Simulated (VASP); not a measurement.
# ZnGeP2 (I-42d) in VASP: a series of runs

ZnGeP2 is run at these levels: PBE; tasks: single point.

Program: VASP 6.6.1. These are calculated values, not measurements. Logs are shortened: lines on timing, memory, paths and dates and some standing lists are left out, and cuts for length are marked.

### Step 1. The cell of the first run

Symmetry: I-42d, No. 122, tetragonal system. The conventional cell has a = 5.447 Å, b = 5.447 Å, c = 10.731 Å, α = 90.00°, β = 90.00°, γ = 90.00°. Zn (site symmetry -4) has 4 P at 2.36 Å within 3.1 Å. P (site symmetry 2) has 2 Ge at 2.33 Å and 2 Zn at 2.36 Å within 3.1 Å. Ge (site symmetry -4) has 4 P at 2.33 Å within 3.1 Å.

### Step 2. Single point, PBE

File INCAR:

```
SYSTEM = ZnGeP2
  ALGO = Normal
  EDIFF = 1E-6
  ENCUT = 500
  GGA = PE
  GGA_COMPAT = .FALSE.
  ISIF = 2
  ISMEAR = -1
  LASPH = .TRUE.
  LCHARG = .FALSE.
  LREAL = .FALSE.
  LWAVE = .FALSE.
  NBANDS = 46
  NELM = 120
  PREC = Accurate
  SIGMA = 0.02
```

File KPOINTS:

```
k-points
0
G
  6 6 6
  0 0 0
```

File POSCAR:

```
ZnGeP2
1.0
   -2.7233506278      2.7233506278      5.3655497236
    2.7233506278     -2.7233506278      5.3655497236
    2.7233506278      2.7233506278     -5.3655497236
Zn P Ge
2 4 2
Direct
    0.0000000000      0.0000000000      0.0000000000
    0.7500000000      0.2500000000      0.5000000000
    0.3750000000      0.3792093090      0.5042093090
    0.1292093090      0.6250000000      0.0042093090
    0.8750000000      0.8707906910      0.4957906910
    0.6207906910      0.1250000000     -0.0042093090
    0.5000000000      0.5000000000      0.0000000000
    0.2500000000      0.7500000000      0.5000000000
```

Potentials or basis: VASP PAW PBE potentials, release 64 (Zn, P, Ge_d).

Command:

```console
$ cat potpaw_PBE.64/Zn/POTCAR potpaw_PBE.64/P/POTCAR potpaw_PBE.64/Ge_d/POTCAR > POTCAR
$ mpirun -np 1 vasp_std > vasp.out
```

OUTCAR:

```text
SYSTEM = ZnGeP2
   EDIFF = 1E-6
   ENCUT = 500
   GGA = PE
   ISIF = 2
   ISMEAR = -1
   LASPH = .TRUE.
   LREAL = .FALSE.
   NELM = 120
   PREC = Accurate

 ion  position               nearest neighbor table
   1  0.000  0.000  0.000-   5 2.36   4 2.36   6 2.36   3 2.36
   2  0.750  0.250  0.500-   6 2.36   3 2.36   5 2.36   4 2.36
   3  0.375  0.379  0.504-   7 2.33   8 2.33   2 2.36   1 2.36
   4  0.129  0.625  0.004-   7 2.33   8 2.33   1 2.36   2 2.36
   5  0.875  0.871  0.496-   7 2.33   8 2.33   1 2.36   2 2.36
   6  0.621  0.125  0.996-   8 2.33   7 2.33   2 2.36   1 2.36
   7  0.500  0.500  0.000-   5 2.33   4 2.33   3 2.33   6 2.33
   8  0.250  0.750  0.500-   6 2.33   4 2.33   5 2.33   3 2.33

  LATTYP: Found a body centered tetragonal cell.
 ALAT       =     5.4467012556
 C/A-ratio  =     1.9702015851

  Lattice vectors:

 A1 = (  -2.7233506278,   2.7233506278,   5.3655497236)
 A2 = (   2.7233506278,  -2.7233506278,   5.3655497236)
 A3 = (   2.7233506278,   2.7233506278,  -5.3655497236)

Analysis of symmetry for initial positions (statically):
=====================================================================
 Subroutine PRICEL returns:
 Original cell was already a primitive cell.

 Routine SETGRP: Setting up the symmetry group for a
 body centered tetragonal supercell.

 Subroutine GETGRP returns: Found  8 space group operations
 (whereof  4 operations were pure point group operations)
 out of a pool of 16 trial point group operations.

The static configuration has the point symmetry S_4 .
 The point group associated with its full space group is D_2d.

Analysis of symmetry for dynamics (positions and initial velocities):
=====================================================================
 Subroutine PRICEL returns:
 Original cell was already a primitive cell.

 Routine SETGRP: Setting up the symmetry group for a
 body centered tetragonal supercell.

 Subroutine GETGRP returns: Found  8 space group operations
 (whereof  4 operations were pure point group operations)
 out of a pool of 16 trial point group operations.

The dynamic configuration has the point symmetry S_4 .
 The point group associated with its full space group is D_2d.

 Subroutine INISYM returns: Found  8 space group operations
 (whereof  4 operations are pure point group operations),
 and found     1 'primitive' translations

----------------------------------------------------------------------------------------

                                     Primitive cell

  volume of cell :     159.1774

  direct lattice vectors                    reciprocal lattice vectors
    -2.723350628  2.723350628  5.365549724     0.000000000  0.183597365  0.093187097
     2.723350628 -2.723350628  5.365549724     0.183597365  0.000000000  0.093187097
     2.723350628  2.723350628 -5.365549724     0.183597365  0.183597365  0.000000000

  length of vectors
     6.604725666  6.604725666  6.604725666     0.205892757  0.205892757  0.259645884

  position of ions in fractional coordinates (direct lattice)
     0.000000000  0.000000000  0.000000000
     0.750000000  0.250000000  0.500000000
     0.375000000  0.379209309  0.504209309
     0.129209309  0.625000000  0.004209309
     0.875000000  0.870790691  0.495790691
     0.620790691  0.125000000  0.995790691
     0.500000000  0.500000000  0.000000000
     0.250000000  0.750000000  0.500000000

  ion indices of the primitive-cell ions
   primitive index   ion index
                 1           1
                 2           2
                 3           3
                 4           4
                 5           5
                 6           6
                 7           7
                 8           8

----------------------------------------------------------------------------------------

 KPOINTS: k-points

Automatic generation of k-mesh.
 Grid dimensions read from file:
 generate k-points for:    6    6    6

 Generating k-lattice:

  Cartesian coordinates                     Fractional coordinates (reciprocal lattice)
     0.000000000  0.030599561  0.015531183     0.166666667  0.000000000 -0.000000000
     0.030599561  0.000000000  0.015531183     0.000000000  0.166666667 -0.000000000
     0.030599561  0.030599561  0.000000000     0.000000000  0.000000000  0.166666667

  Length of vectors
     0.034315460  0.034315460  0.043274314

  Shift w.r.t. Gamma in fractional coordinates (k-lattice)
     0.000000000  0.000000000  0.000000000

 Subroutine IBZKPT returns following result:
 ===========================================

 Found     30 irreducible k-points:

 Following reciprocal coordinates:
            Coordinates               Weight
  0.000000  0.000000  0.000000      1.000000
  0.166667  0.000000  0.000000      8.000000
  0.333333 -0.000000  0.000000      8.000000
  0.500000  0.000000  0.000000      4.000000
  0.166667  0.166667  0.000000      8.000000
  0.333333  0.166667  0.000000     16.000000
[... 16 lines left out ...]
 -0.333333 -0.333333  0.166667      8.000000
 -0.166667 -0.333333  0.166667      8.000000
 [... further k-points ...]
   k-points           NKPTS =     30   k-points in BZ     NKDIM =     30   number of bands    NBANDS=     46
   number of dos      NEDOS =    301   number of ions     NIONS =      8
   total plane-waves  NPLWV = 110592
   dimension x,y,z NGX =    48 NGY =   48 NGZ =   48
   dimension x,y,z NGXF=    96 NGYF=   96 NGZF=   96
   ions per type =               2   4   2
   NGX,Y,Z   is equivalent  to a cutoff of  12.08, 12.08, 12.08 a.u.
   NGXF,Y,Z  is equivalent  to a cutoff of  24.16, 24.16, 24.16 a.u.
 SYSTEM =  ZnGeP2
   PREC   = accura    normal or accurate (medium, high low for compatibility)
   ISTART =      0    job   : 0-new  1-cont  2-samecut
   ICHARG =      2    charge: 1-file 2-atom 10-const
   ISPIN  =      1    spin polarized calculation?
   LNONCOLLINEAR =      F non collinear calculations
   LSORBIT =      F    spin-orbit coupling
   LASPH  =      T    aspherical Exc in radial PAW
   ENCUT  =  500.0 eV  36.75 Ry    6.06 a.u.  12.04 12.04 12.04*2*pi/ulx,y,z
   NELM   =    120;   NELMIN=  2; NELMDL= -5     # of ELM steps
   EDIFF  = 0.1E-05   stopping-criterion for ELM
   LREAL  =      F    real-space projection
[... 7 lines left out ...]
   TEBEG  =    0.0;   TEEND  =   0.0 temperature during run
   PSTRESS=    0.0 pullay stress
   NELECT =      72.0000    total number of electrons
   NUPDOWN=      -1.0000    fix difference up-down
   EMIN   =  10.00;   EMAX   =-10.00  energy-range for DOS
   EFERMI =   0.00;   METHOD = LEGACY
   ISMEAR =    -1;   SIGMA  =   0.02  broadening in eV -4-tet -1-fermi 0-gaus
   EFERMI_NEDOS =   21; number of points for ismear=-14 and -15
   IALGO  =     38    algorithm
   IMIX   =      4    mixing-type and parameters
     AMIX     =   0.40;   BMIX     =  1.00
     AMIX_MAG =   1.60;   BMIX_MAG =  1.00
  volume/ion in A,a.u.               =      19.90       134.27
  Fermi-wavevector in a.u.,A,eV,Ry     =   1.256681  2.374784 21.486978  1.579248
  Thomas-Fermi vector in A             =   2.390378
   LORBIT       =      0    0 simple, 1 ext, 2 COOP (PROOUT), +10 PAW based schemes
   GGA     = PE    functional components
   LHFCALC =     F    Hartree Fock is set to
   AEXX    =    0.0000 exact exchange contribution
   IVDW    =     0    specifies the selected vdW correction
   LEPSILON=     F    determine dielectric tensor
   LRPA    =     F    only Hartree local field effects (RPA)
 non-spin polarized calculation
  energy-cutoff  :      500.00
  volume of cell :      159.18
 maximum number of plane-waves:      4074
   NGX = 25   NGY = 25   NGZ = 25

 number of electron      71.9999961 magnetization

 Free energy of the ion-electron system (eV)
  ---------------------------------------------------
  ext. energy  EPLUGINS =         0.00000000
  ---------------------------------------------------
  free energy    TOTEN  =       -34.52351560 eV

  energy without entropy =      -34.52351560  energy(sigma->0) =      -34.52351560

 E-fermi :   4.8160     XC(G=0):  -9.8657

 val. band max:        4.3843553525   @ k =   0.0000   0.0000   0.0000
 cond. band min:       5.6330108069   @ k =   0.5000   0.5000   0.0000
 fundamental gap:      1.2486554544
 Fermi energy:         4.8160087623

 k-point     1 :       0.0000    0.0000    0.0000
  band No.  band energies     occupation
      1     -20.4669      2.00000
      2     -20.4654      2.00000
      3     -20.4654      2.00000
      4     -20.4608      2.00000
      5     -20.4547      2.00000
      6     -20.4547      2.00000
[... 38 lines left out ...]
     45       9.3250      0.00000
     46       9.3297      0.00000

 k-point     2 :       0.1667    0.0000    0.0000
  band No.  band energies     occupation
      1     -20.4669      2.00000
      2     -20.4655      2.00000
      3     -20.4650      2.00000
      4     -20.4609      2.00000
      5     -20.4554      2.00000
      6     -20.4544      2.00000
[... 38 lines left out ...]
     45       9.2035      0.00000
     46       9.8908      0.00000

 k-point     3 :       0.3333   -0.0000    0.0000
  band No.  band energies     occupation
      1     -20.4668      2.00000
      2     -20.4658      2.00000
      3     -20.4641      2.00000
      4     -20.4606      2.00000
      5     -20.4571      2.00000
      6     -20.4539      2.00000
[... 38 lines left out ...]
     45       9.4482      0.00000
     46      10.0593      0.00000

 k-point     4 :       0.5000    0.0000    0.0000
  band No.  band energies     occupation
      1     -20.4666      2.00000
      2     -20.4662      2.00000
      3     -20.4637      2.00000
      4     -20.4596      2.00000
      5     -20.4588      2.00000
      6     -20.4537      2.00000
[... 920 lines left out ...]
     45       9.4050      0.00000
     46       9.5892      0.00000

 k-point    23 :      -0.3333   -0.3333    0.1667
  band No.  band energies     occupation
      1     -20.4665      2.00000
      2     -20.4664      2.00000
      3     -20.4650      2.00000
      4     -20.4620      2.00000
      5     -20.4542      2.00000
      6     -20.4541      2.00000
[... 38 lines left out ...]
     45       9.3370      0.00000
     46      10.0421      0.00000

 k-point    24 :      -0.1667   -0.3333    0.1667
  band No.  band energies     occupation
      1     -20.4664      2.00000
      2     -20.4663      2.00000
      3     -20.4655      2.00000
      4     -20.4616      2.00000
      5     -20.4545      2.00000
      6     -20.4537      2.00000
[... 38 lines left out ...]
     45       8.9081      0.00000
     46       9.4362      0.00000

 [... further k-points ...]

------------------------ aborting loop because EDIFF is reached ----------------------------------------

  FORCE on cell =-STRESS in cart. coord.  units (eV):
  Direction    XX          YY          ZZ          XY          YZ          ZX
  --------------------------------------------------------------------------------------
  -------------------------------------------------------------------------------------
  Total        2.4074544      2.4074544      2.3832469      0.0000000      0.0000000      0.0000000
  in kB       24.2318912     24.2318912     23.9882342      0.0000000      0.0000000      0.0000000
  external PRESSURE =      24.1506722 kB  Pullay stress =       0.0000000 kB

 VOLUME and BASIS-vectors are now :
 -----------------------------------------------------------------------------
  energy-cutoff  :      500.00
  volume of cell :      159.18
      direct lattice vectors                 reciprocal lattice vectors
    -2.723350628  2.723350628  5.365549724     0.000000000  0.183597365  0.093187097
     2.723350628 -2.723350628  5.365549724     0.183597365  0.000000000  0.093187097
     2.723350628  2.723350628 -5.365549724     0.183597365  0.183597365  0.000000000

 POSITION                                       TOTAL-FORCE (eV/Angst)
 -----------------------------------------------------------------------------------
      0.00000      0.00000      0.00000         0.000000      0.000000     -0.000000
      0.00000      2.72335      2.68277        -0.000000     -0.000000      0.000000
      1.38460      1.36168      1.34139        -0.068348     -0.000000     -0.000000
      1.36168     -1.33875      4.02416        -0.000000     -0.068348     -0.000000
      1.33875      1.36168      6.70694         0.068348      0.000000      0.000000
      1.36168      4.06210     -1.34139         0.000000      0.068348      0.000000
      0.00000      0.00000      5.36555        -0.000000     -0.000000     -0.000000
      2.72335      0.00000      2.68277        -0.000000      0.000000      0.000000
 -----------------------------------------------------------------------------------
    total drift:                               -0.000005     -0.000005     -0.000007

  FREE ENERGIE OF THE ION-ELECTRON SYSTEM (eV)
  ---------------------------------------------------
  free  energy   TOTEN  =       -34.5235155972 eV

  energy  without entropy=      -34.5235155972  energy(sigma->0) =      -34.52351560
```

It took 2.4 min on 1 thread of Intel Xeon 6975P-C (Granite Rapids), shared host; peak memory 0.43 GiB.

Results:

* Free energy: -34.5235 eV
* Pressure: 2.4 GPa
* Largest force: 0.068 eV/Å
* Band gap on the k mesh: 1.25 eV (least direct gap 1.40 eV)

Forces on the atoms (eV/Å):
```
Zn   0.000  0.000  0.000
Zn   0.000  0.000  0.000
P   -0.068  0.000  0.000
P    0.000 -0.068  0.000
P    0.068  0.000  0.000
P    0.000  0.068  0.000
Ge   0.000  0.000  0.000
Ge   0.000  0.000  0.000
```

A k mesh can miss the band edges.

### Step 3. Single point, PBE

This run uses another cell than the first one, of 20.50 Å³/atom.

File INCAR:

```
SYSTEM = ZnGeP2
PREC = Accurate ; ENCUT = 500
EDIFF = 1E-6 ; ISMEAR = -1
SIGMA = 0.02 ; LREAL = .False.
LASPH = .True. ; NELM = 120
ALGO = Normal ; ISIF = 2
LWAVE = .False. ; LCHARG = .False.
GGA = PE ; NBANDS = 46
GGA_COMPAT = .False.
```

File KPOINTS:

```
Automatic mesh
0
Gamma
  6 6 6
  0 0 0
```

File POSCAR:

```
ZnGeP2
1.0
   -2.7498826003      2.7498826003      5.4220430930
    2.7498826003     -2.7498826003      5.4220430930
    2.7498826003      2.7498826003     -5.4220430930
Zn P Ge
2 4 2
Direct
    0.0000000000      0.0000000000      0.0000000000
    0.7500000000      0.2500000000      0.5000000000
    0.3750000000      0.3783797560      0.5033797560
    0.1283797560      0.6250000000      0.0033797560
    0.8750000000      0.8716202440      0.4966202440
    0.6216202440      0.1250000000     -0.0033797560
    0.5000000000      0.5000000000      0.0000000000
    0.2500000000      0.7500000000      0.5000000000
```

Potentials or basis: VASP PAW PBE potentials, release 64 (Zn, P, Ge_d).

Command:

```console
$ cat potpaw_PBE.64/Zn/POTCAR potpaw_PBE.64/P/POTCAR potpaw_PBE.64/Ge_d/POTCAR > POTCAR
$ mpirun -np 1 vasp_std > vasp.out
```

OUTCAR:

```text
SYSTEM = ZnGeP2
   PREC = Accurate
   ENCUT = 500
   EDIFF = 1E-6
   ISMEAR = -1
   LREAL = .False.
   LASPH = .True.
   NELM = 120
   ISIF = 2
   GGA = PE

 ion  position               nearest neighbor table
   1  0.000  0.000  0.000-   3 2.38   4 2.38   6 2.38   5 2.38
   2  0.750  0.250  0.500-   4 2.38   3 2.38   5 2.38   6 2.38
   3  0.375  0.378  0.503-   7 2.36   8 2.36   1 2.38   2 2.38
   4  0.128  0.625  0.003-   7 2.36   8 2.36   2 2.38   1 2.38
   5  0.875  0.872  0.497-   7 2.36   8 2.36   1 2.38   2 2.38
   6  0.622  0.125  0.997-   8 2.36   7 2.36   2 2.38   1 2.38
   7  0.500  0.500  0.000-   3 2.36   4 2.36   5 2.36   6 2.36
[... 1391 lines left out ...]
  Total       -0.0163117     -0.0163117     -0.0164750      0.0000000     -0.0000000     -0.0000000
  in kB       -0.1593521     -0.1593521     -0.1609476      0.0000000     -0.0000000     -0.0000000
  external PRESSURE =      -0.1598839 kB  Pullay stress =       0.0000000 kB

 VOLUME and BASIS-vectors are now :
 -----------------------------------------------------------------------------
  energy-cutoff  :      500.00
  volume of cell :      164.00
      direct lattice vectors                 reciprocal lattice vectors
    -2.749882600  2.749882600  5.422043093     0.000000000  0.181825944  0.092216161
     2.749882600 -2.749882600  5.422043093     0.181825944  0.000000000  0.092216161
     2.749882600  2.749882600 -5.422043093     0.181825944  0.181825944  0.000000000

 POSITION                                       TOTAL-FORCE (eV/Angst)
 -----------------------------------------------------------------------------------
      0.00000      0.00000      0.00000        -0.000000      0.000000      0.000000
     -0.00000      2.74988      2.71102         0.000000     -0.000000      0.000000
      1.39353      1.37494      1.35551         0.028169     -0.000000     -0.000000
      1.37494     -1.35635      4.06653        -0.000000      0.028169     -0.000000
      1.35635      1.37494      6.77755        -0.028169      0.000000      0.000000
      1.37494      4.10624     -1.35551         0.000000     -0.028169      0.000000
      0.00000      0.00000      5.42204        -0.000000     -0.000000     -0.000000
      2.74988     -0.00000      2.71102        -0.000000      0.000000     -0.000000
 -----------------------------------------------------------------------------------
    total drift:                               -0.000005     -0.000005     -0.000007

  FREE ENERGIE OF THE ION-ELECTRON SYSTEM (eV)
  ---------------------------------------------------
  free  energy   TOTEN  =       -34.5604789495 eV

  energy  without entropy=      -34.5604789495  energy(sigma->0) =      -34.56047895
```

OSZICAR:

```text
N       E                     dE             d eps       ncg     rms          rms(c)
DAV:   1     0.685586217929E+03    0.68559E+03   -0.32286E+04  3368   0.277E+03
DAV:   2     0.887806605085E+02   -0.59681E+03   -0.57326E+03  2760   0.816E+02
DAV:   3    -0.278520545074E+02   -0.11663E+03   -0.11452E+03  3042   0.197E+02
DAV:   4    -0.355030724199E+02   -0.76510E+01   -0.76155E+01  3394   0.568E+01
DAV:   5    -0.356834877413E+02   -0.18042E+00   -0.18029E+00  3304   0.946E+00    0.101E+01
DAV:   6    -0.345990741716E+02    0.10844E+01   -0.28628E+00  3760   0.318E+01    0.702E+00
DAV:   7    -0.345686564737E+02    0.30418E-01   -0.20553E+00  3336   0.756E+00    0.306E+00
DAV:   8    -0.345606292675E+02    0.80272E-02   -0.70223E-02  3210   0.178E+00    0.129E+00
DAV:   9    -0.345600032766E+02    0.62599E-03   -0.19983E-02  3286   0.702E-01    0.207E-01
DAV:  10    -0.345601329472E+02   -0.12967E-03   -0.20546E-03  3358   0.416E-01    0.100E-01
DAV:  11    -0.345604131196E+02   -0.28017E-03   -0.42259E-04  3120   0.155E-01    0.552E-02
DAV:  12    -0.345604761518E+02   -0.63032E-04   -0.14128E-04  3166   0.147E-01    0.102E-02
DAV:  13    -0.345604772021E+02   -0.10503E-05   -0.28719E-05  3314   0.683E-02    0.536E-03
DAV:  14    -0.345604790441E+02   -0.18420E-05   -0.76485E-06  2872   0.128E-02    0.249E-03
DAV:  15    -0.345604789495E+02    0.94606E-07   -0.72523E-07  2064   0.792E-03
   1 F= -.34560479E+02 E0= -.34560479E+02  d E =-.512533E-12
```

stdout:

```text
POSCAR found type information on POSCAR ZnP Ge
 POSCAR found :  3 types and       8 ions
 scaLAPACK will be used
 LDA part: xc-table for (Slater+PW92), standard interpolation
 POSCAR, INCAR and KPOINTS ok, starting setup
 FFT: planning ... GRIDC
 FFT: planning ... GRID_SOFT
 FFT: planning ... GRID
 WAVECAR not read
 entering main loop
```

Wall time 2.5 min (1 thread of Intel Xeon 6975P-C (Granite Rapids), shared host); peak memory 0.45 GiB.

What came out:

```
Free energy            : -34.5605 eV
Pressure               : 0.0 GPa
Largest force          : 0.028 eV/Å
Band gap on the k mesh : 1.15 eV (least direct gap 1.19 eV)
```

Forces on the atoms (eV/Å):
```
Zn   0.000  0.000  0.000
Zn   0.000  0.000  0.000
P    0.028  0.000  0.000
P    0.000  0.028  0.000
P   -0.028  0.000  0.000
P    0.000 -0.028  0.000
Ge   0.000  0.000  0.000
Ge   0.000  0.000  0.000
```

Levels at points of the mesh, in eV from the valence-band top:
```tsv
k point	band 33	band 34	band 35	band 36	band 37	band 38	band 39	band 40
(0.00, 0.00, 0.00)	-2.49	-0.08	-0.08	0.00	1.19	1.46	1.64	3.15
(0.50, 0.00, 0.00)	-2.41	-1.80	-1.58	-0.93	2.31	2.48	2.81	3.93
(0.50, 0.50, 0.00)	-1.16	-1.16	-0.72	-0.72	1.15	1.15	3.00	3.00
(0.50, 0.50, 0.50)	-1.87	-1.87	-1.30	-1.30	1.26	1.26	1.53	1.53
```

A k mesh can miss the band edges.
